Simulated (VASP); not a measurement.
# InGaAsP (P1) in VASP: a series of runs

The runs below take InGaAsP through single point, with LDA, PBEsol.

Program: VASP 6.6.1. These are calculated values, not measurements. Logs are shortened: lines on timing, memory, paths and dates and some standing lists are left out, and cuts for length are marked.

### Step 1. The cell of the first run

The typed cell holds 4 atoms: a = 4.002 Å, b = 5.660 Å, c = 4.137 Å, α = 90.00°, β = 90.00°, γ = 90.00°.

### Step 2. Single point, LDA

File INCAR:

```
SYSTEM = InGaAsP
PREC = Accurate
ENCUT = 400
EDIFF = 1E-6
ISMEAR = -1
SIGMA = 0.05
LREAL = .False.
LASPH = .True.
NELM = 120
ALGO = Normal
ISIF = 2
LWAVE = .False.
LCHARG = .False.
GGA = CA
NBANDS = 26
GGA_COMPAT = .False.
```

File KPOINTS:

```
Automatic mesh
0
Gamma
  4 3 4
  0 0 0
```

File POSCAR:

```
InGaAsP
1.0
    2.8300000000     -2.8300000000      0.0000000000
    0.0000000000      0.0000000000      5.6600000000
   -2.9253790000     -2.9253790000      0.0000000000
In As Ga P
1 1 1 1
Direct
    0.9988750000      0.9822080000      0.0051730000
    0.0119390000      0.2659420000      0.5088160000
    0.4530180000      0.5058720000      0.5069800000
    0.5101080000      0.7642350000      0.0259110000
```

Potentials or basis: VASP PAW LDA potentials, release 64 (In_d, As, Ga_d, P).

On the command line:

```
cat potpaw_LDA.64/In_d/POTCAR potpaw_LDA.64/As/POTCAR potpaw_LDA.64/Ga_d/POTCAR potpaw_LDA.64/P/POTCAR > POTCAR
mpirun -np 1 vasp_std > vasp.out
```

OUTCAR:

```text
SYSTEM = InGaAsP
   PREC = Accurate
   ENCUT = 400
   EDIFF = 1E-6
   ISMEAR = -1
   LREAL = .False.
   LASPH = .True.
   NELM = 120
   ISIF = 2
   GGA = CA

 ion  position               nearest neighbor table
   1  0.999  0.982  0.005-   4 2.31   4 2.39   2 2.61   2 2.63
   2  0.012  0.266  0.509-   3 2.23   1 2.61   3 2.62   1 2.63
   3  0.453  0.506  0.507-   2 2.23   4 2.48   4 2.61   2 2.62
   4  0.510  0.764  0.026-   1 2.31   1 2.39   3 2.48   3 2.61

  LATTYP: Found a simple orthorhombic cell.
 ALAT       =     4.0022243815
 B/A-ratio  =     1.0337028269
 C/A-ratio  =     1.4142135624

  Lattice vectors:

 A1 = (  -2.8300000000,   2.8300000000,   0.0000000000)
 A2 = (  -2.9253790000,  -2.9253790000,   0.0000000000)
 A3 = (   0.0000000000,   0.0000000000,   5.6600000000)

Analysis of symmetry for initial positions (statically):
=====================================================================
 Subroutine PRICEL returns:
 Original cell was already a primitive cell.

 Routine SETGRP: Setting up the symmetry group for a
 simple orthorhombic supercell.

 Subroutine GETGRP returns: Found  1 space group operations
 (whereof  1 operations were pure point group operations)
 out of a pool of  8 trial point group operations.

The static configuration has the point symmetry C_1 .

Analysis of symmetry for dynamics (positions and initial velocities):
=====================================================================
 Subroutine PRICEL returns:
 Original cell was already a primitive cell.

 Routine SETGRP: Setting up the symmetry group for a
 simple orthorhombic supercell.

 Subroutine GETGRP returns: Found  1 space group operations
 (whereof  1 operations were pure point group operations)
 out of a pool of  8 trial point group operations.

The dynamic configuration has the point symmetry C_1 .

 Subroutine INISYM returns: Found  1 space group operations
 (whereof  1 operations are pure point group operations),
 and found     1 'primitive' translations

----------------------------------------------------------------------------------------

                                     Primitive cell

  volume of cell :      93.7163

  direct lattice vectors                    reciprocal lattice vectors
     2.830000000 -2.830000000  0.000000000     0.176678445 -0.176678445  0.000000000
     0.000000000  0.000000000  5.660000000     0.000000000  0.000000000  0.176678445
    -2.925379000 -2.925379000  0.000000000    -0.170918025 -0.170918025  0.000000000

  length of vectors
     4.002224382  5.660000000  4.137110657     0.249861053  0.176678445  0.241714588

  position of ions in fractional coordinates (direct lattice)
     0.998875000  0.982208000  0.005173000
     0.011939000  0.265942000  0.508816000
     0.453018000  0.505872000  0.506980000
     0.510108000  0.764235000  0.025911000

  ion indices of the primitive-cell ions
   primitive index   ion index
                 1           1
                 2           2
                 3           3
                 4           4

----------------------------------------------------------------------------------------

 KPOINTS: Automatic mesh

Automatic generation of k-mesh.
 Grid dimensions read from file:
 generate k-points for:    4    3    4

 Generating k-lattice:

  Cartesian coordinates                     Fractional coordinates (reciprocal lattice)
     0.044169611 -0.044169611  0.000000000     0.250000000  0.000000000  0.000000000
     0.000000000  0.000000000  0.058892815     0.000000000  0.333333333  0.000000000
    -0.042729506 -0.042729506  0.000000000     0.000000000  0.000000000  0.250000000

  Length of vectors
     0.062465263  0.058892815  0.060428647

  Shift w.r.t. Gamma in fractional coordinates (k-lattice)
     0.000000000  0.000000000  0.000000000

 Subroutine IBZKPT returns following result:
 ===========================================

 Found     26 irreducible k-points:

 Following reciprocal coordinates:
            Coordinates               Weight
  0.000000  0.000000  0.000000      1.000000
  0.250000  0.000000  0.000000      2.000000
  0.500000  0.000000  0.000000      1.000000
  0.000000  0.333333  0.000000      2.000000
  0.250000  0.333333  0.000000      2.000000
  0.250000 -0.333333  0.000000      2.000000
[... 16 lines left out ...]
  0.000000  0.333333  0.500000      2.000000
  0.250000  0.333333  0.500000      2.000000
 [... further k-points ...]
   k-points           NKPTS =     26   k-points in BZ     NKDIM =     26   number of bands    NBANDS=     26
   number of dos      NEDOS =    301   number of ions     NIONS =      4
   total plane-waves  NPLWV =  31360
   dimension x,y,z NGX =    28 NGY =   40 NGZ =   28
   dimension x,y,z NGXF=    56 NGYF=   80 NGZF=   56
   ions per type =               1   1   1   1
   NGX,Y,Z   is equivalent  to a cutoff of  11.63, 11.75, 11.25 a.u.
   NGXF,Y,Z  is equivalent  to a cutoff of  23.26, 23.50, 22.50 a.u.
 SYSTEM =  InGaAsP
   PREC   = accura    normal or accurate (medium, high low for compatibility)
   ISTART =      0    job   : 0-new  1-cont  2-samecut
   ICHARG =      2    charge: 1-file 2-atom 10-const
   ISPIN  =      1    spin polarized calculation?
   LNONCOLLINEAR =      F non collinear calculations
   LSORBIT =      F    spin-orbit coupling
   LASPH  =      T    aspherical Exc in radial PAW
   ENCUT  =  400.0 eV  29.40 Ry    5.42 a.u.   6.53  9.23  6.75*2*pi/ulx,y,z
   NELM   =    120;   NELMIN=  2; NELMDL= -5     # of ELM steps
   EDIFF  = 0.1E-05   stopping-criterion for ELM
   LREAL  =      F    real-space projection
   EDIFFG = 0.1E-04   stopping-criterion for IOM
   NSW    =      0    number of steps for IOM
   IBRION =     -1    ionic relax: 0-MD 1-quasi-New 2-CG
   NFREE  =      0    steps in history (QN), initial steepest desc. (CG)
   ISIF   =      2    stress and relaxation
   ISYM   =      2    0-nonsym 1-usesym 2-fastsym
   POTIM  = 0.5000    time-step for ionic-motion
   TEBEG  =    0.0;   TEEND  =   0.0 temperature during run
   PSTRESS=    0.0 pullay stress
   NELECT =      36.0000    total number of electrons
   NUPDOWN=      -1.0000    fix difference up-down
   EMIN   =  10.00;   EMAX   =-10.00  energy-range for DOS
   EFERMI =   0.00;   METHOD = LEGACY
   ISMEAR =    -1;   SIGMA  =   0.05  broadening in eV -4-tet -1-fermi 0-gaus
   EFERMI_NEDOS =   21; number of points for ismear=-14 and -15
   IALGO  =     38    algorithm
   IMIX   =      4    mixing-type and parameters
     AMIX     =   0.40;   BMIX     =  1.00
     AMIX_MAG =   1.60;   BMIX_MAG =  1.00
  volume/ion in A,a.u.               =      23.43       158.11
  Fermi-wavevector in a.u.,A,eV,Ry     =   1.190065  2.248897 19.269313  1.416255
  Thomas-Fermi vector in A             =   2.326158
   LORBIT       =      0    0 simple, 1 ext, 2 COOP (PROOUT), +10 PAW based schemes
   GGA     = CA    functional components
   LHFCALC =     F    Hartree Fock is set to
   AEXX    =    0.0000 exact exchange contribution
   IVDW    =     0    specifies the selected vdW correction
   LEPSILON=     F    determine dielectric tensor
   LRPA    =     F    only Hartree local field effects (RPA)
 non-spin polarized calculation
  energy-cutoff  :      400.00
  volume of cell :       93.72
 maximum number of plane-waves:      1731
 NGX is ok and might be reduce to    28
   NGX = 13   NGY = 19   NGZ = 13

 number of electron      36.0000009 magnetization

 Free energy of the ion-electron system (eV)
  ---------------------------------------------------
  ext. energy  EPLUGINS =         0.00000000
  ---------------------------------------------------
  free energy    TOTEN  =       -18.48316884 eV

  energy without entropy =      -18.48161512  energy(sigma->0) =      -18.48239198

 E-fermi :   5.0361     XC(G=0):  -9.8309

 val. band max:        4.9231773713   @ k =   0.0000   0.0000   0.0000
 cond. band min:       5.1402806369   @ k =   0.0000   0.0000   0.0000
 fundamental gap:      0.2171032656
 Fermi energy:         5.0360826223

 k-point     1 :       0.0000    0.0000    0.0000
  band No.  band energies     occupation
      1     -10.3883      2.00000
      2     -10.2790      2.00000
      3     -10.2455      2.00000
      4     -10.2257      2.00000
      5     -10.1950      2.00000
      6     -10.0866      2.00000
[... 18 lines left out ...]
     25      12.3109      0.00000
     26      13.9668      0.00000

 k-point     2 :       0.2500    0.0000    0.0000
  band No.  band energies     occupation
      1     -10.3925      2.00000
      2     -10.2732      2.00000
      3     -10.2428      2.00000
      4     -10.2234      2.00000
      5     -10.1993      2.00000
      6     -10.0612      2.00000
[... 18 lines left out ...]
     25      11.8807      0.00000
     26      12.1670      0.00000

 k-point     3 :       0.5000    0.0000    0.0000
  band No.  band energies     occupation
      1     -10.4008      2.00000
      2     -10.2669      2.00000
      3     -10.2397      2.00000
      4     -10.2199      2.00000
      5     -10.2035      2.00000
      6     -10.0706      2.00000
[... 18 lines left out ...]
     25      10.3963      0.00000
     26      10.8671      0.00000

 k-point     4 :       0.0000    0.3333    0.0000
  band No.  band energies     occupation
      1     -10.3825      2.00000
      2     -10.2754      2.00000
      3     -10.2434      2.00000
      4     -10.2240      2.00000
      5     -10.1948      2.00000
      6     -10.1039      2.00000
[... 18 lines left out ...]
     25      11.9282      0.00000
     26      12.3252      0.00000
[... 496 lines left out ...]
      1     -10.4097      2.00000
      2     -10.3114      2.00000
      3     -10.2267      2.00000
      4     -10.2144      2.00000
      5     -10.2101      2.00000
      6     -10.0259      2.00000
[... 18 lines left out ...]
     25      14.4369      0.00000
     26      14.6321      0.00000

 k-point    23 :       0.0000    0.3333    0.5000
  band No.  band energies     occupation
      1     -10.3805      2.00000
      2     -10.2935      2.00000
      3     -10.2595      2.00000
      4     -10.2126      2.00000
      5     -10.2025      2.00000
      6     -10.0421      2.00000
[... 18 lines left out ...]
     25      11.7155      0.00000
     26      12.2536      0.00000

 k-point    24 :       0.2500    0.3333    0.5000
  band No.  band energies     occupation
      1     -10.3926      2.00000
      2     -10.2978      2.00000
      3     -10.2439      2.00000
      4     -10.2113      2.00000
      5     -10.2067      2.00000
      6     -10.0234      2.00000
[... 18 lines left out ...]
     25      11.3408      0.00000
     26      11.5802      0.00000

 [... further k-points ...]

------------------------ aborting loop because EDIFF is reached ----------------------------------------

  FORCE on cell =-STRESS in cart. coord.  units (eV):
  Direction    XX          YY          ZZ          XY          YZ          ZX
  --------------------------------------------------------------------------------------
  -------------------------------------------------------------------------------------
  Total        1.8095538      1.6839940      1.4040422     -4.2367955     -1.7519579      2.0688311
  in kB       30.9362079     28.7896317     24.0035640    -72.4324343    -29.9515459     35.3688236
  external PRESSURE =      27.9098012 kB  Pullay stress =       0.0000000 kB

 VOLUME and BASIS-vectors are now :
 -----------------------------------------------------------------------------
  energy-cutoff  :      400.00
  volume of cell :       93.72
      direct lattice vectors                 reciprocal lattice vectors
     2.830000000 -2.830000000  0.000000000     0.176678445 -0.176678445  0.000000000
     0.000000000  0.000000000  5.660000000     0.000000000  0.000000000  0.176678445
    -2.925379000 -2.925379000  0.000000000    -0.170918025 -0.170918025  0.000000000

 POSITION                                       TOTAL-FORCE (eV/Angst)
 -----------------------------------------------------------------------------------
      2.81168     -2.84195      5.55930         0.598927     -0.606546      1.820538
     -1.45469     -1.52227      1.50523        -1.590446      1.653900     -0.548680
     -0.20107     -2.76515      2.86324         1.610713     -1.930298      1.449580
      1.36781     -1.51941      4.32557        -0.619195      0.882944     -2.721438
 -----------------------------------------------------------------------------------
    total drift:                               -0.000771     -0.000608      0.000473

  FREE ENERGIE OF THE ION-ELECTRON SYSTEM (eV)
  ---------------------------------------------------
  free  energy   TOTEN  =       -18.4831688442 eV

  energy  without entropy=      -18.4816151166  energy(sigma->0) =      -18.48239198
```

Run time: 91 s. Hardware: 1 thread of Intel Xeon 8481C, shared host; peak memory 0.18 GiB.

Results:

```yaml
Free_energy: -18.4832 eV
Pressure: 2.8 GPa
Largest_force: 2.927 eV/Å
Band_gap_on_the_k_mesh: 0.22 eV
```

Forces on the atoms (eV/Å):
```
In   0.599 -0.607  1.821
As  -1.590  1.654 -0.549
Ga   1.611 -1.930  1.450
P   -0.619  0.883 -2.721
```

Caveat: semilocal functionals underestimate gaps, and a narrow one can read as zero; spin-orbit coupling is left out, which moves the levels of the heavy elements; forces of over 1 eV/Å act on the atoms, so gaps and moduli don't describe the material at rest. A k mesh can miss the band edges.

[end of part 1 of 2]
